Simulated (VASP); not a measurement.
Input of a VASP 6.6.1 run:

Contents of INCAR:

```
SYSTEM = TiB2
ALGO     = Normal         ! electronic algorithm
EDIFF    = 1E-7           ! SCF threshold, eV
EDIFFG   = -0.001         ! ionic threshold
ENCUT    = 600            ! plane-wave cutoff, eV
GGA      = PE             ! functional
IBRION   = 2              ! ionic algorithm
ISIF     = 3              ! what is computed and relaxed
ISMEAR   = 0              ! smearing method
LASPH    = .TRUE.         ! aspherical terms in the spheres
LCHARG   = .FALSE.        ! write CHGCAR
LREAL    = .FALSE.        ! projectors in reciprocal space
LWAVE    = .FALSE.        ! write WAVECAR
NELM     = 60             ! most SCF steps
NSW      = 80             ! ionic steps
PREC     = Accurate       ! precision mode
SIGMA    = 0.1            ! smearing width, eV
```

The input KPOINTS:

```
k-points
0
G
  16 16 14
  0 0 0
```

POSCAR

```
TiB2
1.0
    3.0292000000      0.0000000000      0.0000000000
   -1.5146000000      2.6233641531      0.0000000000
    0.0000000000      0.0000000000      3.2284000000
Ti B
1 2
Direct
    0.0000000000      0.0000000000      0.0000000000
    0.3333333333      0.6666666667      0.5000000000
    0.6666666667      0.3333333333      0.5000000000
```

Potentials or basis: VASP PAW PBE potentials, release 64 (Ti_sv, B).

Command:

```console
$ cat potpaw_PBE.64/Ti_sv/POTCAR potpaw_PBE.64/B/POTCAR > POTCAR
$ mpirun -np 1 vasp_std > vasp.out
```

Problem. What does it give for the band gap on the k mesh?

Solution. Zero (bands 9 and 10 overlap by 0.59 eV).

Problem. Predict the space group after relaxing (to 0.1 Å).

Solution. P6/mmm (No. 191).

Problem. Estimate the relaxed volume.

Solution. 8.56 Å³/atom.

Problem. What does it give for the relaxed cell?

Solution. a = 3.033 Å, b = 3.033 Å, c = 3.225 Å, α = 90.00°, β = 90.00°, γ = 120.00°.

Step by step:
| step | energy change (eV) | largest force (eV/Å) | pressure (GPa) | volume (Å³) |
| --- | --- | --- | --- | --- |
| 1 | 0.0000 | 0.0000 | 0.36 | 25.66 |
| 2 | -0.0001 | 0.0000 | -0.44 | 25.73 |
| 3 | -0.0001 | 0.0000 | -0.16 | 25.70 |
| 4 | -0.0001 | 0.0000 | 0.02 | 25.68 |
| 5 | -0.0001 | 0.0000 | 0.01 | 25.68 |

Run time: the PBE cell relaxation behind this (3 atoms in its input) took 3 min of wall time on one MPI rank of Intel Xeon Platinum 8259CL (Skylake/Cascade Lake). The host was shared with other jobs, which can slow a run.
